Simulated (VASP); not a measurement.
A run of VASP 6.6.1 is set up as follows.

INCAR

```
PREC = Accurate
ENCUT = 500
EDIFF = 1E-6
ISMEAR = 0
SIGMA = 0.1
LREAL = F
LASPH = T
NELM = 200
ALGO = Normal
ISIF = 2
LWAVE = F
LCHARG = F
GGA = PE
NBANDS = 24
GGA_COMPAT = F
LMAXMIX = 6
```

Contents of KPOINTS:

```
Automatic mesh
0
Gamma
  6 6 6
```

POSCAR

```
BaErB4
1.0
    2.5411624100      1.4671408000      3.9699238300
   -2.5411624100      1.4671408000      3.9699238300
    0.0000000000     -2.9342816100      3.9699238300
Ba Er B
1 1 4
Direct
    0.9980114100      0.9980114100      0.9980114100
    0.3795995700      0.3795995700      0.3795995700
    0.3775269400      0.3775269400      0.8720481400
    0.8720481400      0.3775269400      0.3775269400
    0.3775269400      0.8720481400      0.3775269400
    0.7452870000      0.7452870000      0.7452870000
```

Potentials or basis: VASP PAW PBE potentials, release 64 (Ba_sv, Er_3, B), 4f in core.

Command:

```console
$ cat potpaw_PBE.64/Ba_sv/POTCAR potpaw_PBE.64/Er_3/POTCAR potpaw_PBE.64/B/POTCAR > POTCAR
$ mpirun -np 1 vasp_std > vasp.out
```

**Question.** Predict the largest force.

**Answer.** 1.402 eV/Å.

**Question.** Predict the pressure.

**Answer.** 6.1 GPa.

**Question.** Estimate the band gap on the k mesh.

**Answer.** Zero (an odd number of electrons rules out a gap without spin polarisation).

Forces in eV/Å, atoms in the order of the input:
```
Ba   0.000  0.000 -0.872
Er   0.000  0.000  0.037
B    0.000  0.433  0.745
B   -0.375 -0.216  0.745
B    0.375 -0.216  0.745
B    0.000  0.000 -1.402
```

Caveat: the stress differs along the axes, from 4 to 9 GPa; spin-orbit coupling is left out, which moves the levels of the heavy elements; the 4f electrons are frozen in the core, so they carry no moment and show no levels; an odd number of electrons without spin polarisation forces a metal; a magnetic or distorted state may lie lower. Spin polarisation is off, so any magnetic state and its effect on volume and gap are missing.

The PBE single point behind this (6 atoms in its input) took 73 s on one MPI rank of Intel Xeon Platinum 8375C (Ice Lake). The host was shared with other jobs.
